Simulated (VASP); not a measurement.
Here is a VASP 6.6.1 calculation.

POSCAR

```
FeCuSO
1.0
    3.7849506100      0.0000000000      0.0000000000
    0.0000000000      3.7849506100      0.0000000000
    0.0000000000      0.0000000000      8.5614218200
Cu S Fe O
2 2 2 2
Direct
    0.7500000000      0.2500000000      0.5000000000
    0.2500000000      0.7500000000      0.5000000000
    0.2500000000      0.2500000000      0.3442000000
    0.7500000000      0.7500000000      0.6558000000
    0.2500000000      0.7500000000      0.0000000000
    0.7500000000      0.2500000000      0.0000000000
    0.2500000000      0.2500000000      0.9256000000
    0.7500000000      0.7500000000      0.0744000000
```

INCAR.step1

```
SYSTEM = FeCuSO
PREC = Accurate ; ENCUT = 520
ISMEAR = -5 ; SIGMA = 0.1
LREAL = .FALSE. ; LASPH = .TRUE.
NELM = 150 ; ISPIN = 2
MAGMOM = 1 -1 0 0 4 -4 0 0 ; LMAXMIX = 4
LDAU = .TRUE. ; LDAUTYPE = 2
LDAUL = 2 -1 -1 -1 ; LDAUU = 3.31 0 0 0
LDAUJ = 0 0 0 0 ; GGA = PE
ALGO = Normal ; EDIFF = 1E-4
LWAVE = .TRUE. ; LCHARG = .FALSE.
```

File INCAR.step2:

```
SYSTEM = FeCuSO
PREC = Accurate ; ENCUT = 520
EDIFF = 1E-6 ; ISMEAR = -1
SIGMA = 0.1 ; LREAL = .FALSE.
LASPH = .TRUE. ; NELM = 150
ALGO = Normal ; ISIF = 2
LWAVE = .FALSE. ; LCHARG = .FALSE.
ISPIN = 2 ; MAGMOM = 1 -1 0 0 4 -4 0 0
LORBIT = 10 ; LMAXMIX = 4
LDAU = .TRUE. ; LDAUTYPE = 2
LDAUL = 2 -1 -1 -1 ; LDAUU = 3.31 0 0 0
LDAUJ = 0 0 0 0 ; LDAUPRINT = 1
METAGGA = R2SCAN ; LMIXTAU = .TRUE.
ISTART = 1
```

File KPOINTS:

```
Automatic mesh
0
Gamma
  5 5 2
  0 0 0.5
```

Potentials or basis: VASP PAW PBE potentials, release 64 (Cu, S, Fe, O).

Run with:

```console
$ cat potpaw_PBE.64/Cu/POTCAR potpaw_PBE.64/S/POTCAR potpaw_PBE.64/Fe/POTCAR potpaw_PBE.64/O/POTCAR > POTCAR
$ cp INCAR.step1 INCAR
$ mpirun -np 1 vasp_std > vasp.out
$ cp INCAR.step2 INCAR
$ mpirun -np 1 vasp_std > vasp.out
```

Q: Estimate the pressure.

A: -1.5 GPa.

Q: Predict the net moment.

A: 0.00 μB per cell.

Q: Predict the site moments.

A: Cu -0.00, +0.00; S +0.00; Fe +3.65, -3.65; O +0.00 μB.

Q: Estimate the band gap on the k mesh.

A: Zero (filled and empty bands overlap).

Eigenvalues of the final occupation matrices:
```csv
site,spin,trace,eigenvalues
site 1 d,1,4.66,0.92 0.92 0.94 0.95 0.95
site 1 d,2,4.66,0.92 0.92 0.94 0.95 0.95
site 2 d,1,4.66,0.92 0.92 0.94 0.95 0.95
site 2 d,2,4.66,0.92 0.92 0.94 0.95 0.95
```

Caveat: the k points lie up to 0.37 Å⁻¹ apart, too coarse for converged energies and pressures of a metal; the PAW data sets were made with another functional, which shifts forces and pressure a little. The state reached can hang on the start; a lower one may exist.

Time and hardware: the r2SCAN+U single point behind this (8 atoms in its input) took 2.6 min (wall time) on one MPI rank of Intel Xeon 6975P-C (Granite Rapids). The host was shared with other jobs.
